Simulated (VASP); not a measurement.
A run of VASP 6.6.1 is set up as follows.

INCAR

```
  PREC = Accurate
  ENCUT = 400
  EDIFF = 1E-6
  ISMEAR = -1
  SIGMA = 0.05
  LREAL = False
  LASPH = True
  NELM = 120
  ALGO = Normal
  ISIF = 2
  LWAVE = False
  LCHARG = False
  GGA = PE
  NBANDS = 90
  NELECT = 146.0
  GGA_COMPAT = False
```

Contents of KPOINTS:

```
regular mesh
0
Gamma
  1 1 1
```

The input POSCAR:

```
Na3Al4Cl16
1.0
    6.6831700000      0.0000000000      0.0000000000
    0.0000000000      9.9848600000      0.0000000000
    0.0000000000      0.0000000000     10.4252200000
Na Al Cl
3 4 16
Direct
    0.4726050662      0.1008226455      0.4524796599
    0.3973413814      0.6009298077      0.0728713639
    0.7485669226      0.5746099595      0.6291761709
    0.6414321348      0.2760579517      0.7953021615
    0.9399581336      0.7404009671      0.2892888591
    0.3608467239      0.7767059328      0.7315145388
    0.0858424969      0.2561377926      0.1979526571
    0.7405168505      0.1216842299      0.9272322311
    0.8480706012      0.9012845448      0.4003368754
    0.3202073268      0.5876797471      0.6547679569
    0.1433750750      0.3952784516      0.0453995215
    0.7238930029      0.4786546832      0.8725571259
    0.8785052602      0.5624815971      0.4152814041
    0.2428787536      0.9299779867      0.5974070571
    0.2466643823      0.0877027820      0.1406397179
    0.7339331485      0.2578604006      0.5978291106
    0.8036904643      0.6889731053      0.1020218278
    0.2059501704      0.8004919448      0.9128536376
    0.2531583066      0.3084069281      0.3732679023
    0.3418736917      0.2682060640      0.7503151013
    0.2685851175      0.7332801862      0.2837637959
    0.6716124234      0.7905569032      0.7566842714
    0.7974359473      0.2383108026      0.2659991828
```

Potentials or basis: VASP PAW PBE potentials, release 64 (Na_pv, Al, Cl).

Launch:

```console
$ cat potpaw_PBE.64/Na_pv/POTCAR potpaw_PBE.64/Al/POTCAR potpaw_PBE.64/Cl/POTCAR > POTCAR
$ mpirun -np 1 vasp_gam > vasp.out
```

(1) Predict the largest force.

Results:

(1) 1.619 eV/Å.

Caveat: the k points lie up to 0.94 Å⁻¹ apart, too coarse for converged energies, forces and pressures; the cell carries a net charge on a neutralising background, which shifts energy and pressure; the atoms stand as in a frame of molecular dynamics.

The PBE single point behind this (23 atoms in its input) took 2.6 min on one MPI rank of Intel Xeon 8259CL. The host was shared with other jobs, which can slow a run.
